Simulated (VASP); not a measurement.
# Mg3O (P6_3/mmc) in VASP: a series of runs

Mg3O is run at these levels: PBE; tasks: relaxation of cell and atoms, single point.

All numbers are computed with VASP 6.6.1; they aren't measurements. Logs are shortened: lines on timing, memory, paths and dates and some standing lists are left out, and cuts for length are marked.

## 1. The cell of the first run

The structure is hexagonal, space group P6_3/mmc (No. 194). Conventional cell: a = 7.865 Å, b = 7.865 Å, c = 2.851 Å, α = 90.00°, β = 90.00°, γ = 120.00°. Mg (site symmetry mm2) has 2 O at 2.19 Å and 4 Mg at 2.85 to 2.89 Å within 2.9 Å. Within 2.9 Å of O (site symmetry -6m2) lie 6 Mg at 2.19 Å and 2 O at 2.85 Å.

The cell was generated, and may not be a known phase.

## 2. Relaxation of cell and atoms, PBE

Input file INCAR:

```
SYSTEM = Mg3O
  PREC = Accurate
  ENCUT = 600
  EDIFF = 1E-6
  ISMEAR = 0
  SIGMA = 0.1
  LREAL = .FALSE.
  LASPH = .TRUE.
  NELM = 60
  ALGO = Normal
  ISIF = 3
  LWAVE = .FALSE.
  LCHARG = .FALSE.
  GGA = PE
  IBRION = 2
  NSW = 90
  EDIFFG = -0.04
```

Input file KPOINTS:

```
Automatic mesh
0
G
  3 3 6
  0 0 0
```

Input file POSCAR:

```
Mg3O
1.0
    7.8654657562      0.0000000000      0.0000000000
   -3.9327328781      6.8116931575      0.0000000000
    0.0000000000      0.0000000000      2.8513726593
Mg O
6 2
Direct
    0.2108739802      0.4217479604      0.2500000000
    0.2108739802      0.7891260198      0.2500000000
    0.5782520396      0.7891260198      0.2500000000
    0.7891260198      0.5782520396      0.7500000000
    0.7891260198      0.2108739802      0.7500000000
    0.4217479604      0.2108739802      0.7500000000
    0.3333333333      0.6666666667      0.7500000000
    0.6666666667      0.3333333333      0.2500000000
```

Potentials or basis: VASP PAW PBE potentials, release 64 (Mg, O).

The run is started by

```
$ cat potpaw_PBE.64/Mg/POTCAR potpaw_PBE.64/O/POTCAR > POTCAR
$ mpirun -np 1 vasp_std > vasp.out
```

OUTCAR:

```text
SYSTEM = Mg3O
   PREC = Accurate
   ENCUT = 600
   EDIFF = 1E-6
   ISMEAR = 0
   LREAL = .FALSE.
   LASPH = .TRUE.
   NELM = 60
   ISIF = 3
   GGA = PE
   IBRION = 2
   NSW = 90
   EDIFFG = -0.04

 ion  position               nearest neighbor table
   1  0.211  0.422  0.250-   7 2.19   7 2.19   2 2.89   3 2.89   5 3.21   5 3.21   6 3.21   6 3.21

   2  0.211  0.789  0.250-   7 2.19   7 2.19   3 2.89   1 2.89   4 3.21   4 3.21   6 3.21   6 3.21

   3  0.578  0.789  0.250-   7 2.19   7 2.19   2 2.89   1 2.89   4 3.21   4 3.21   5 3.21   5 3.21

   4  0.789  0.578  0.750-   8 2.19   8 2.19   5 2.89   6 2.89   2 3.21   2 3.21   3 3.21   3 3.21

   5  0.789  0.211  0.750-   8 2.19   8 2.19   6 2.89   4 2.89   1 3.21   1 3.21   3 3.21   3 3.21

   6  0.422  0.211  0.750-   8 2.19   8 2.19   5 2.89   4 2.89   1 3.21   1 3.21   2 3.21   2 3.21

   7  0.333  0.667  0.750-   2 2.19   2 2.19   3 2.19   3 2.19   1 2.19   1 2.19
   8  0.667  0.333  0.250-   5 2.19   5 2.19   6 2.19   6 2.19   4 2.19   4 2.19

  LATTYP: Found a hexagonal cell.
 ALAT       =     7.8654657562
 C/A-ratio  =     0.3625179675

  Lattice vectors:

 A1 = (   7.8654657562,   0.0000000000,   0.0000000000)
 A2 = (  -3.9327328781,   6.8116931575,   0.0000000000)
 A3 = (   0.0000000000,   0.0000000000,   2.8513726593)

Analysis of symmetry for initial positions (statically):
=====================================================================
 Subroutine PRICEL returns:
 Original cell was already a primitive cell.

 Routine SETGRP: Setting up the symmetry group for a
 hexagonal supercell.

 Subroutine GETGRP returns: Found 24 space group operations
 (whereof 12 operations were pure point group operations)
 out of a pool of 24 trial point group operations.

The static configuration has the point symmetry D_3d.
 The point group associated with its full space group is D_6h.

Analysis of symmetry for dynamics (positions and initial velocities):
=====================================================================
 Subroutine PRICEL returns:
 Original cell was already a primitive cell.

 Routine SETGRP: Setting up the symmetry group for a
 hexagonal supercell.

 Subroutine GETGRP returns: Found 24 space group operations
 (whereof 12 operations were pure point group operations)
 out of a pool of 24 trial point group operations.

The dynamic configuration has the point symmetry D_3d.
 The point group associated with its full space group is D_6h.

 Subroutine INISYM returns: Found 24 space group operations
 (whereof 12 operations are pure point group operations),
 and found     1 'primitive' translations

----------------------------------------------------------------------------------------

                                     Primitive cell

  volume of cell :     152.7684

  direct lattice vectors                    reciprocal lattice vectors
     7.865465756  0.000000000  0.000000000     0.127138053  0.073403189  0.000000000
    -3.932732878  6.811693157  0.000000000     0.000000000  0.146806378  0.000000000
     0.000000000  0.000000000  2.851372659     0.000000000  0.000000000  0.350708280

  length of vectors
     7.865465756  7.865465756  2.851372659     0.146806378  0.146806378  0.350708280

  position of ions in fractional coordinates (direct lattice)
     0.210873980  0.421747960  0.250000000
     0.210873980  0.789126020  0.250000000
     0.578252040  0.789126020  0.250000000
     0.789126020  0.578252040  0.750000000
     0.789126020  0.210873980  0.750000000
     0.421747960  0.210873980  0.750000000
     0.333333333  0.666666667  0.750000000
     0.666666667  0.333333333  0.250000000

  ion indices of the primitive-cell ions
   primitive index   ion index
                 1           1
                 2           2
                 3           3
                 4           4
                 5           5
                 6           6
                 7           7
                 8           8

----------------------------------------------------------------------------------------

 KPOINTS: Automatic mesh

Automatic generation of k-mesh.
 Grid dimensions read from file:
[... 39 lines left out ...]
   ions per type =               6   2
   NGX,Y,Z   is equivalent  to a cutoff of  13.53, 13.53, 13.99 a.u.
   NGXF,Y,Z  is equivalent  to a cutoff of  27.05, 27.05, 27.99 a.u.
 SYSTEM =  Mg3O
   PREC   = accura    normal or accurate (medium, high low for compatibility)
   ISTART =      0    job   : 0-new  1-cont  2-samecut
   ICHARG =      2    charge: 1-file 2-atom 10-const
   ISPIN  =      1    spin polarized calculation?
   LNONCOLLINEAR =      F non collinear calculations
   LSORBIT =      F    spin-orbit coupling
   LASPH  =      T    aspherical Exc in radial PAW
   ENCUT  =  600.0 eV  44.10 Ry    6.64 a.u.  15.71 15.71  5.69*2*pi/ulx,y,z
   NELM   =     60;   NELMIN=  2; NELMDL= -5     # of ELM steps
   EDIFF  = 0.1E-05   stopping-criterion for ELM
   LREAL  =      F    real-space projection
   EDIFFG = -.4E-01   stopping-criterion for IOM
   NSW    =     90    number of steps for IOM
   IBRION =      2    ionic relax: 0-MD 1-quasi-New 2-CG
   NFREE  =      1    steps in history (QN), initial steepest desc. (CG)
   ISIF   =      3    stress and relaxation
   ISYM   =      2    0-nonsym 1-usesym 2-fastsym
   POTIM  = 0.5000    time-step for ionic-motion
   TEBEG  =    0.0;   TEEND  =   0.0 temperature during run
   PSTRESS=    0.0 pullay stress
   NELECT =      24.0000    total number of electrons
   NUPDOWN=      -1.0000    fix difference up-down
   EMIN   =  10.00;   EMAX   =-10.00  energy-range for DOS
   EFERMI =   0.00;   METHOD = LEGACY
   ISMEAR =     0;   SIGMA  =   0.10  broadening in eV -4-tet -1-fermi 0-gaus
   EFERMI_NEDOS =   21; number of points for ismear=-14 and -15
   IALGO  =     38    algorithm
   IMIX   =      4    mixing-type and parameters
     AMIX     =   0.40;   BMIX     =  1.00
     AMIX_MAG =   1.60;   BMIX_MAG =  1.00
  volume/ion in A,a.u.               =      19.10       128.87
  Fermi-wavevector in a.u.,A,eV,Ry     =   0.883353  1.669294 10.616786  0.780312
  Thomas-Fermi vector in A             =   2.004107
   LORBIT       =      0    0 simple, 1 ext, 2 COOP (PROOUT), +10 PAW based schemes
   GGA     = PE    functional components
   LHFCALC =     F    Hartree Fock is set to
   AEXX    =    0.0000 exact exchange contribution
   IVDW    =     0    specifies the selected vdW correction
   LEPSILON=     F    determine dielectric tensor
   LRPA    =     F    only Hartree local field effects (RPA)
 conjugate gradient relaxation of ions
 non-spin polarized calculation
 Gauss-broadening in eV      SIGMA  =   0.10
  energy-cutoff  :      600.00
  volume of cell :      152.77
 maximum number of plane-waves:      5148
 NGX is ok and might be reduce to    64

--------------------------------------- Ionic step        1  -------------------------------------------

 number of electron      24.0000003 magnetization

 Free energy of the ion-electron system (eV)
  ---------------------------------------------------
  ext. energy  EPLUGINS =         0.00000000
  ---------------------------------------------------
  free energy    TOTEN  =       -26.01279095 eV

  energy without entropy =      -25.99792701  energy(sigma->0) =      -26.00535898

------------------------ aborting loop because EDIFF is reached ----------------------------------------

  FORCE on cell =-STRESS in cart. coord.  units (eV):
  Direction    XX          YY          ZZ          XY          YZ          ZX
  --------------------------------------------------------------------------------------
  -------------------------------------------------------------------------------------
  Total        0.2762609      0.2762609     -1.0315447      0.0000000     -0.0000000      0.0000000
  in kB        2.8973206      2.8973206    -10.8184520      0.0000000     -0.0000000      0.0000000
  external PRESSURE =      -1.6746036 kB  Pullay stress =       0.0000000 kB

 VOLUME and BASIS-vectors are now :
 -----------------------------------------------------------------------------
  energy-cutoff  :      600.00
  volume of cell :      152.77
      direct lattice vectors                 reciprocal lattice vectors
     7.865465756  0.000000000  0.000000000     0.127138053  0.073403189  0.000000000
    -3.932732878  6.811693157  0.000000000     0.000000000  0.146806378  0.000000000
     0.000000000  0.000000000  2.851372659     0.000000000  0.000000000  0.350708280

 POSITION                                       TOTAL-FORCE (eV/Angst)
 -----------------------------------------------------------------------------------
      0.00000      2.87282      0.71284         0.000000      0.004452      0.000000
     -1.44480      5.37528      0.71284         0.003855     -0.002226      0.000000
      1.44480      5.37528      0.71284        -0.003855     -0.002226     -0.000000
      3.93273      3.93888      2.13853         0.000000     -0.004452     -0.000000
      5.37753      1.43641      2.13853        -0.003855      0.002226     -0.000000
      2.48793      1.43641      2.13853         0.003855      0.002226      0.000000
     -0.00000      4.54113      2.13853         0.000000      0.000000      0.000000
      3.93273      2.27056      0.71284         0.000000      0.000000      0.000000
 -----------------------------------------------------------------------------------
    total drift:                               -0.000000      0.000000     -0.000000

  FREE ENERGIE OF THE ION-ELECTRON SYSTEM (eV)
  ---------------------------------------------------
  free  energy   TOTEN  =       -26.0127909507 eV

  energy  without entropy=      -25.9979270093  energy(sigma->0) =      -26.00535898

--------------------------------------- Ionic step        2  -------------------------------------------

 number of electron      24.0000003 magnetization

 Free energy of the ion-electron system (eV)
  ---------------------------------------------------
  ext. energy  EPLUGINS =         0.00000000
  ---------------------------------------------------
  free energy    TOTEN  =       -26.01627462 eV

  energy without entropy =      -26.00142444  energy(sigma->0) =      -26.00884953

 E-fermi :   2.5741     XC(G=0):  -8.5520

 val. band max:        2.5557941235   @ k =   0.3333   0.0000   0.3333
 cond. band min:       2.7119375341   @ k =   0.3333   0.3333   0.5000
 fundamental gap:      0.1561434105
 Fermi energy:         2.5741472788

 k-point     1 :       0.0000    0.0000    0.0000
  band No.  band energies     occupation
      1     -16.5803      2.00000
      2     -16.5513      2.00000
      3      -3.5033      2.00000
      4      -3.5033      2.00000
      5      -3.0055      2.00000
      6      -3.0055      2.00000
[... 217 lines left out ...]
      4      -4.1229      2.00000
      5      -2.0294      2.00000
      6      -2.0294      2.00000
[... 9 lines left out ...]
     16       5.3967      0.00000
     17       5.5836      0.00000

------------------------ aborting loop because EDIFF is reached ----------------------------------------

  FORCE on cell =-STRESS in cart. coord.  units (eV):
  Direction    XX          YY          ZZ          XY          YZ          ZX
  --------------------------------------------------------------------------------------
  -------------------------------------------------------------------------------------
  Total        0.0723112      0.0723112      0.1082214      0.0000000      0.0000000      0.0000000
  in kB        0.7605834      0.7605834      1.1382939      0.0000000      0.0000000      0.0000000
  external PRESSURE =       0.8864869 kB  Pullay stress =       0.0000000 kB

 VOLUME and BASIS-vectors are now :
 -----------------------------------------------------------------------------
  energy-cutoff  :      600.00
  volume of cell :      152.32
      direct lattice vectors                 reciprocal lattice vectors
     7.878569190  0.000000000  0.000000000     0.126926600  0.073281107  0.000000000
    -3.939284595  6.823041064  0.000000000    -0.000000000  0.146562213  0.000000000
     0.000000000 -0.000000000  2.833635534    -0.000000000 -0.000000000  0.352903536

 POSITION                                       TOTAL-FORCE (eV/Angst)
 -----------------------------------------------------------------------------------
      0.00000      2.87782      0.70841         0.000000      0.025720      0.000000
     -1.44702      5.38413      0.70841         0.022275     -0.012860      0.000000
      1.44702      5.38413      0.70841        -0.022275     -0.012860     -0.000000
      3.93928      3.94522      2.12523         0.000000     -0.025720     -0.000000
      5.38631      1.43891      2.12523        -0.022275      0.012860     -0.000000
      2.49226      1.43891      2.12523         0.022275      0.012860      0.000000
     -0.00000      4.54869      2.12523         0.000000      0.000000      0.000000
      3.93928      2.27435      0.70841         0.000000      0.000000      0.000000
 -----------------------------------------------------------------------------------
    total drift:                               -0.000000      0.000000     -0.000000

  FREE ENERGIE OF THE ION-ELECTRON SYSTEM (eV)
  ---------------------------------------------------
  free  energy   TOTEN  =       -26.0162746174 eV

  energy  without entropy=      -26.0014244447  energy(sigma->0) =      -26.00884953

 reached required accuracy - stopping structural energy minimisation
```

Run time: 44 s. Hardware: 1 thread of Intel Xeon 6975P-C (Granite Rapids), shared host; peak memory 0.32 GiB.

What came out:

- Free energy: -26.0163 eV
- Relaxed volume: 19.04 Å³/atom
- Relaxed cell: a = 7.879 Å, b = 7.879 Å, c = 2.834 Å, α = 90.00°, β = 90.00°, γ = 120.00°
- Space group after relaxing (to 0.1 Å): P6_3/mmc (No. 194)
- Energy gained by relaxing: 0.4 meV/atom
- Ionic steps: 2
- Pressure after relaxing: 0.1 GPa
- Largest force after relaxing: 0.026 eV/Å
- Band gap on the k mesh: zero (bands 12 and 13 overlap by 2.50 eV)

Forces in eV/Å, atoms in the order of the input:
```
Mg   0.000  0.026  0.000
Mg   0.022 -0.013  0.000
Mg  -0.022 -0.013  0.000
Mg   0.000 -0.026  0.000
Mg  -0.022  0.013  0.000
Mg   0.022  0.013  0.000
O    0.000  0.000  0.000
O    0.000  0.000  0.000
```

Step by step:
```
step  energy change (eV)  largest force (eV/Å)  pressure (GPa)  volume (Å³)
   1              0.0000                0.0045           -0.17       152.77
   2             -0.0035                0.0257            0.09       152.32
```

Final structure:
```xyz
8
Lattice="7.8786 0.0000 0.0000 -3.9393 6.8230 0.0000 0.0000 0.0000 2.8336" Properties=species:S:1:pos:R:3 pbc="T T T"
Mg    0.0000    2.8778    0.7084
Mg   -1.4470    5.3841    0.7084
Mg    1.4470    5.3841    0.7084
Mg    3.9393    3.9452    2.1252
Mg    5.3863    1.4389    2.1252
Mg    2.4923    1.4389    2.1252
O     0.0000    4.5487    2.1252
O     3.9393    2.2743    0.7084
```

Levels at points of the mesh, in eV from the Fermi level:
```
           k point  band 8  band 9  band 10  band 11  band 12  band 13  band 14  band 15  band 16  band 17
(0.00, 0.00, 0.00)   -3.26   -3.25    -2.21    -2.21    -0.86    -0.86     0.26     1.44     2.02     3.16
(0.00, 0.00, 0.50)   -4.59   -0.33    -0.33     1.56     1.56     1.56     1.56     1.92     1.92     1.92
```

Caveat: the k points lie up to 0.37 Å⁻¹ apart in the final cell, too coarse for converged energies and pressures of a metal.

## 3. Single point, PBE, collinear spin, ferromagnetic start

This run uses another cell than the first one, of 20.02 Å³/atom.

Input file INCAR:

```
PREC = Accurate
ENCUT = 520
EDIFF = 1E-6
ISMEAR = 0
SIGMA = 0.1
LREAL = False
LASPH = True
NELM = 150
ALGO = Normal
ISIF = 2
LWAVE = False
LCHARG = True
ISPIN = 2
MAGMOM = 0 0 0 0 0 0 1 1
LORBIT = 11
GGA = PE
LELF = True
LVHAR = True
NBANDS = 26
```

Input file KPOINTS:

```
regular mesh
0
Gamma
  3 3 4
```

Input file POSCAR:

```
Mg3O
1.0
    6.1825844700      0.0000000000      0.0000000000
   -3.0912922400      5.3542752100      0.0000000000
    0.0000000000      0.0000000000      4.8379384300
Mg O
6 2
Direct
    0.1666284800      0.3332569600      0.2500000000
    0.1666284800      0.8333715200      0.2500000000
    0.6667430400      0.8333715200      0.2500000000
    0.8333715200      0.6667430400      0.7500000000
    0.8333715200      0.1666284800      0.7500000000
    0.3332569600      0.1666284800      0.7500000000
    0.3333333300      0.6666666700      0.7500000000
    0.6666666700      0.3333333300      0.2500000000
```

Potentials or basis: VASP PAW PBE potentials, release 64 (Mg, O).

The run is started by

```
$ cat potpaw_PBE.64/Mg/POTCAR potpaw_PBE.64/O/POTCAR > POTCAR
$ mpirun -np 1 vasp_std > vasp.out
```

Wall time 59 s (1 thread of Intel Xeon 6975P-C (Granite Rapids), shared host); peak memory 0.34 GiB.

The run converged. Its results:

| Item | Value |
| --- | --- |
| Free energy | -19.1679 eV |
| Pressure | -4.6 GPa |
| Largest force | 0.554 eV/Å |
| Net moment | 0.56 μB per cell |
| Site moments | Mg +0.01; O +0.12 μB |
| Valence electrons inside the program's atomic spheres | Mg 0.33; O 4.75 |

Forces in eV/Å, atoms in the order of the input:
```
Mg   0.000  0.554  0.000
Mg   0.480 -0.277  0.000
Mg  -0.480 -0.277  0.000
Mg   0.000 -0.554  0.000
Mg  -0.480  0.277  0.000
Mg   0.480  0.277  0.000
O    0.000  0.000  0.000
O    0.000  0.000  0.000
```

Stress tensor (GPa, compression positive):
```
-4.11  0.00  0.00
 0.00 -4.11  0.00
 0.00  0.00 -5.45
```

Levels at points of the mesh, in eV from the Fermi level:
Spin up:
```tsv
k point	band 9	band 10	band 11	band 12	band 13	band 14	band 15	band 16
(0.00, 0.00, 0.00)	-2.46	-1.22	-0.86	-0.50	-0.50	0.46	1.65	1.65
(0.00, 0.00, 0.50)	-2.56	-2.56	0.04	0.04	0.04	0.04	0.93	0.93
```
Spin down:
| k point | band 10 | band 11 | band 12 | band 13 | band 14 | band 15 |
| --- | --- | --- | --- | --- | --- | --- |
| (0.00, 0.00, 0.00) | -1.12 | -0.70 | -0.36 | -0.36 | 0.57 | 1.79 |
| (0.00, 0.00, 0.50) | -2.44 | 0.12 | 0.12 | 0.12 | 0.12 | 1.10 |

Caveat: the k points lie up to 0.39 Å⁻¹ apart; a moment this small can come from the mesh or the smearing.

(Part 1 of 2 ends here.)

The gap in the log of VASP goes by the Fermi energy; the results here count the filled bands.